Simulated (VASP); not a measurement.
# HfCo (Pm-3m) in VASP: notebook

Runs on HfCo. Level: LDA. Tasks: single point.

Program: VASP 6.6.1. These are calculated values, not measurements. Logs are shortened: lines on timing, memory, paths and dates and some standing lists are left out, and cuts for length are marked.

### Step 1. The cell of the first run

It takes space group Pm-3m (No. 221, cubic). Conventional cell: a = 3.164 Å, b = 3.164 Å, c = 3.164 Å, α = 90.00°, β = 90.00°, γ = 90.00°. Within 3.6 Å of Hf (site symmetry m-3m) lie 8 Co at 2.74 Å and 6 Hf at 3.16 Å. Within 3.6 Å of Co (site symmetry m-3m) lie 8 Hf at 2.74 Å and 6 Co at 3.16 Å.

### Step 2. Single point, LDA, collinear spin, ferromagnetic start

The input, INCAR:

```
SYSTEM = HfCo
PREC     = Accurate       ! precision mode
ENCUT    = 520            ! plane-wave cutoff, eV
EDIFF    = 1E-7           ! SCF threshold, eV
ISMEAR   = -1             ! smearing method
SIGMA    = 0.1            ! smearing width, eV
LREAL    = .FALSE.        ! projectors in reciprocal space
LASPH    = .TRUE.         ! aspherical terms in the spheres
NELM     = 150            ! most SCF steps
ALGO     = Normal         ! electronic algorithm
ISIF     = 2              ! what is computed and relaxed
LWAVE    = .FALSE.        ! write WAVECAR
LCHARG   = .FALSE.        ! write CHGCAR
ISPIN    = 2              ! spin polarisation
MAGMOM   = 0 0 2 2        ! initial moments
LORBIT   = 11             ! projections on sites
LMAXMIX  = 4              ! l up to which the mixer works
GGA      = CA             ! functional
NBANDS   = 31             ! bands
```

The input, KPOINTS:

```
Automatic mesh
0
G
  5 10 10
  0 0 0
```

The input, POSCAR:

```
HfCo
1.0
    6.3280000000      0.0000000000      0.0000000000
    0.0000000000      3.1640000000      0.0000000000
    0.0000000000      0.0000000000      3.1640000000
Hf Co
2 2
Direct
    0.2500000000      0.5000000000      0.5000000000
    0.7500000000      0.5000000000      0.5000000000
    0.0000000000      0.0000000000      0.0000000000
    0.5000000000      0.0000000000      0.0000000000
```

Potentials or basis: VASP PAW LDA potentials, release 64 (Hf_pv, Co).

Started as:

```console
$ cat potpaw_LDA.64/Hf_pv/POTCAR potpaw_LDA.64/Co/POTCAR > POTCAR
$ mpirun -np 1 vasp_std > vasp.out
```

OUTCAR:

```text
SYSTEM = HfCo
   PREC = Accurate
   ENCUT = 520
   EDIFF = 1E-7
   ISMEAR = -1
   LREAL = .FALSE.
   LASPH = .TRUE.
   NELM = 150
   ISIF = 2
   ISPIN = 2
   LORBIT = 11
   GGA = CA

 ion  position               nearest neighbor table
   1  0.250  0.500  0.500-   3 2.74   4 2.74   3 2.74   4 2.74   3 2.74   4 2.74   3 2.74   4 2.74
                             2 3.16   2 3.16
   2  0.750  0.500  0.500-   3 2.74   4 2.74   3 2.74   4 2.74   3 2.74   4 2.74   3 2.74   4 2.74
                             1 3.16   1 3.16
   3  0.000  0.000  0.000-   1 2.74   2 2.74   1 2.74   2 2.74   1 2.74   2 2.74   1 2.74   2 2.74

   4  0.500  0.000  0.000-   1 2.74   2 2.74   1 2.74   2 2.74   1 2.74   2 2.74   1 2.74   2 2.74

  LATTYP: Found a simple tetragonal cell.
 ALAT       =     3.1640000000
 C/A-ratio  =     2.0000000000

  Lattice vectors:

 A1 = (   0.0000000000,   3.1640000000,   0.0000000000)
 A2 = (   0.0000000000,   0.0000000000,   3.1640000000)
 A3 = (   6.3280000000,   0.0000000000,   0.0000000000)

Analysis of symmetry for initial positions (statically):
=====================================================================
 Subroutine PRICEL returns following result:

  LATTYP: Found a simple cubic cell.
 ALAT       =     3.1640000000
[... 12 lines left out ...]
 Subroutine GETGRP returns: Found 16 space group operations
 (whereof 16 operations were pure point group operations)
 out of a pool of 16 trial point group operations.

The static configuration has the point symmetry D_4h.

Analysis of symmetry for dynamics (positions and initial velocities):
=====================================================================
 Subroutine PRICEL returns following result:

  LATTYP: Found a simple cubic cell.
 ALAT       =     3.1640000000
[... 12 lines left out ...]
 Subroutine GETGRP returns: Found 16 space group operations
 (whereof 16 operations were pure point group operations)
 out of a pool of 16 trial point group operations.

The dynamic configuration has the point symmetry D_4h.

Analysis of structural, dynamic, and magnetic symmetry:
=====================================================================
 Subroutine PRICEL returns following result:

  LATTYP: Found a simple cubic cell.
 ALAT       =     3.1640000000
[... 12 lines left out ...]
 Subroutine GETGRP returns: Found 16 space group operations
 (whereof 16 operations were pure point group operations)
 out of a pool of 16 trial point group operations.

The overall configuration has the point symmetry D_4h.

 Subroutine INISYM returns: Found 16 space group operations
 (whereof 16 operations are pure point group operations),
 and found     2 'primitive' translations

----------------------------------------------------------------------------------------

                                     Primitive cell

  volume of cell :      31.6745

  direct lattice vectors                    reciprocal lattice vectors
     3.164000000  0.000000000  0.000000000     0.316055626  0.000000000  0.000000000
     0.000000000  3.164000000  0.000000000     0.000000000  0.316055626  0.000000000
     0.000000000  0.000000000  3.164000000     0.000000000  0.000000000  0.316055626

  length of vectors
     3.164000000  3.164000000  3.164000000     0.316055626  0.316055626  0.316055626

  position of ions in fractional coordinates (direct lattice)
     0.500000000  0.500000000  0.500000000
     0.000000000  0.000000000  0.000000000

  ion indices of the primitive-cell ions
   primitive index   ion index
                 1           1
                 2           3

----------------------------------------------------------------------------------------

 KPOINTS: Automatic mesh

Automatic generation of k-mesh.
 Grid dimensions read from file:
 generate k-points for:    5   10   10

 Generating k-lattice:

  Cartesian coordinates                     Fractional coordinates (reciprocal lattice)
     0.031605563  0.000000000  0.000000000     0.200000000  0.000000000  0.000000000
     0.000000000  0.031605563  0.000000000     0.000000000  0.100000000  0.000000000
     0.000000000  0.000000000  0.031605563     0.000000000  0.000000000  0.100000000

  Length of vectors
     0.031605563  0.031605563  0.031605563

  Shift w.r.t. Gamma in fractional coordinates (k-lattice)
     0.000000000  0.000000000  0.000000000

 Subroutine IBZKPT returns following result:
 ===========================================

 Found     63 irreducible k-points:

 Following reciprocal coordinates:
            Coordinates               Weight
  0.000000  0.000000  0.000000      1.000000
  0.200000  0.000000  0.000000      2.000000
  0.400000  0.000000  0.000000      2.000000
  0.000000  0.100000  0.000000      4.000000
  0.200000  0.100000  0.000000      8.000000
  0.400000  0.100000  0.000000      8.000000
[... 16 lines left out ...]
  0.200000  0.200000  0.100000     16.000000
  0.400000  0.200000  0.100000     16.000000
 [... further k-points ...]
   k-points           NKPTS =     63   k-points in BZ     NKDIM =     63   number of bands    NBANDS=     31
   number of dos      NEDOS =    301   number of ions     NIONS =      4
   total plane-waves  NPLWV =  27648
   dimension x,y,z NGX =    48 NGY =   24 NGZ =   24
   dimension x,y,z NGXF=    96 NGYF=   48 NGZF=   48
   ions per type =               2   2
   NGX,Y,Z   is equivalent  to a cutoff of  12.61, 12.61, 12.61 a.u.
   NGXF,Y,Z  is equivalent  to a cutoff of  25.22, 25.22, 25.22 a.u.
 SYSTEM =  HfCo
   PREC   = accura    normal or accurate (medium, high low for compatibility)
   ISTART =      0    job   : 0-new  1-cont  2-samecut
   ICHARG =      2    charge: 1-file 2-atom 10-const
   ISPIN  =      2    spin polarized calculation?
   LNONCOLLINEAR =      F non collinear calculations
   LSORBIT =      F    spin-orbit coupling
   LASPH  =      T    aspherical Exc in radial PAW
   ENCUT  =  520.0 eV  38.22 Ry    6.18 a.u.  11.77  5.88  5.88*2*pi/ulx,y,z
   NELM   =    150;   NELMIN=  2; NELMDL= -5     # of ELM steps
   EDIFF  = 0.1E-06   stopping-criterion for ELM
   LREAL  =      F    real-space projection
   EDIFFG = 0.1E-05   stopping-criterion for IOM
   NSW    =      0    number of steps for IOM
   IBRION =     -1    ionic relax: 0-MD 1-quasi-New 2-CG
   NFREE  =      0    steps in history (QN), initial steepest desc. (CG)
   ISIF   =      2    stress and relaxation
   ISYM   =      2    0-nonsym 1-usesym 2-fastsym
   POTIM  = 0.5000    time-step for ionic-motion
   TEBEG  =    0.0;   TEEND  =   0.0 temperature during run
   PSTRESS=    0.0 pullay stress
   NELECT =      38.0000    total number of electrons
   NUPDOWN=      -1.0000    fix difference up-down
   EMIN   =  10.00;   EMAX   =-10.00  energy-range for DOS
   EFERMI =   0.00;   METHOD = LEGACY
   ISMEAR =    -1;   SIGMA  =   0.10  broadening in eV -4-tet -1-fermi 0-gaus
   EFERMI_NEDOS =   21; number of points for ismear=-14 and -15
   IALGO  =     38    algorithm
   IMIX   =      4    mixing-type and parameters
     AMIX     =   0.40;   BMIX     =  1.00
     AMIX_MAG =   1.60;   BMIX_MAG =  1.00
  volume/ion in A,a.u.               =      15.84       106.87
  Fermi-wavevector in a.u.,A,eV,Ry     =   1.380669  2.609086 25.936061  1.906247
  Thomas-Fermi vector in A             =   2.505525
   LORBIT       =     11    0 simple, 1 ext, 2 COOP (PROOUT), +10 PAW based schemes
   GGA     = CA    functional components
   LHFCALC =     F    Hartree Fock is set to
   AEXX    =    0.0000 exact exchange contribution
   IVDW    =     0    specifies the selected vdW correction
   LEPSILON=     F    determine dielectric tensor
   LRPA    =     F    only Hartree local field effects (RPA)
 spin polarized calculation
  energy-cutoff  :      520.00
  volume of cell :       63.35
 maximum number of plane-waves:      1732
 NGX is ok and might be reduce to    48

 number of electron      37.9999982 magnetization       0.0003413

 number of electron      37.9999982 magnetization      -0.0010626

 Free energy of the ion-electron system (eV)
  ---------------------------------------------------
  ext. energy  EPLUGINS =         0.00000000
  ---------------------------------------------------
  free energy    TOTEN  =       -39.26176579 eV

  energy without entropy =      -39.10534031  energy(sigma->0) =      -39.18355305

 E-fermi :   6.9019     XC(G=0): -12.4833

 val. band max:        6.8593203022   @ k =   0.2000   0.2000   0.0000
 cond. band min:       6.9141374072   @ k =   0.2000   0.3000   0.3000
 fundamental gap:      0.0548171050
 Fermi energy:         6.9018667357

 spin component 1

 k-point     1 :       0.0000    0.0000    0.0000
  band No.  band energies     occupation
      1     -23.8561      1.00000
      2     -23.3855      1.00000
      3     -23.3855      1.00000
      4     -23.3855      1.00000
      5     -23.3486      1.00000
      6     -23.3486      1.00000
[... 805 lines left out ...]
     30      15.0905      0.00000
     31      16.0920      0.00000

 [... further k-points ...]

 spin component 2

 k-point     1 :       0.0000    0.0000    0.0000
  band No.  band energies     occupation
      1     -23.8561      1.00000
      2     -23.3855      1.00000
      3     -23.3855      1.00000
      4     -23.3855      1.00000
      5     -23.3486      1.00000
      6     -23.3486      1.00000
[... 805 lines left out ...]
     30      15.0904      0.00000
     31      16.0920      0.00000

 [... further k-points ...]
[... 5 lines left out ...]
  --------------------------------------------------------------------------------------
  -------------------------------------------------------------------------------------
  Total       -5.5458581     -5.5458585     -5.5458585      0.0000000      0.0000000      0.0000000
  in kB     -140.2619643   -140.2619745   -140.2619745      0.0000000      0.0000000      0.0000000
  external PRESSURE =    -140.2619711 kB  Pullay stress =       0.0000000 kB

 VOLUME and BASIS-vectors are now :
 -----------------------------------------------------------------------------
  energy-cutoff  :      520.00
  volume of cell :       63.35
      direct lattice vectors                 reciprocal lattice vectors
     6.328000000  0.000000000  0.000000000     0.158027813  0.000000000  0.000000000
     0.000000000  3.164000000  0.000000000     0.000000000  0.316055626  0.000000000
     0.000000000  0.000000000  3.164000000     0.000000000  0.000000000  0.316055626

 POSITION                                       TOTAL-FORCE (eV/Angst)
 -----------------------------------------------------------------------------------
      1.58200      1.58200      1.58200        -0.000000     -0.000000     -0.000000
      4.74600      1.58200      1.58200        -0.000000     -0.000000     -0.000000
      0.00000      0.00000      0.00000        -0.000000     -0.000000     -0.000000
      3.16400      0.00000      0.00000         0.000000      0.000000      0.000000
 -----------------------------------------------------------------------------------
    total drift:                                0.000000      0.000000      0.000000

  FREE ENERGIE OF THE ION-ELECTRON SYSTEM (eV)
  ---------------------------------------------------
  free  energy   TOTEN  =       -39.2617657913 eV

  energy  without entropy=      -39.1053403100  energy(sigma->0) =      -39.18355305

 total charge

# of ion       s       p       d       tot
------------------------------------------
    1        0.396   6.486   1.567   8.449
    2        0.396   6.486   1.567   8.449
    3        0.510   0.393   7.392   8.296
    4        0.510   0.393   7.392   8.296
--------------------------------------------------
tot          1.812  13.759  17.917  33.489

 magnetization (x)

# of ion       s       p       d       tot
------------------------------------------
    1        0.000   0.000   0.000   0.000
    2        0.000   0.000   0.000   0.000
    3       -0.000  -0.000  -0.001  -0.001
    4       -0.000  -0.000  -0.001  -0.001
--------------------------------------------------
tot         -0.000   0.000  -0.001  -0.001
```

It took 3.2 min on 1 thread of Intel Xeon 8481C, shared host; peak memory 0.3 GiB.

What came out:

```
Free energy                                           : -39.2618 eV
Pressure                                              : -14.0 GPa
Band gap on the k mesh                                : zero (filled and empty bands overlap)
Net moment                                            : 0.00 μB per cell
Valence electrons inside the program's atomic spheres : Hf 8.45; Co 8.30
```

Caveat: the cell stands under tension; the moments typed at the start vanished in this run; spin-orbit coupling is left out, which moves the levels of the heavy elements.

(Part 1 of 2 ends here.)

The gap in the log of VASP goes by the Fermi energy; the results here count the filled bands.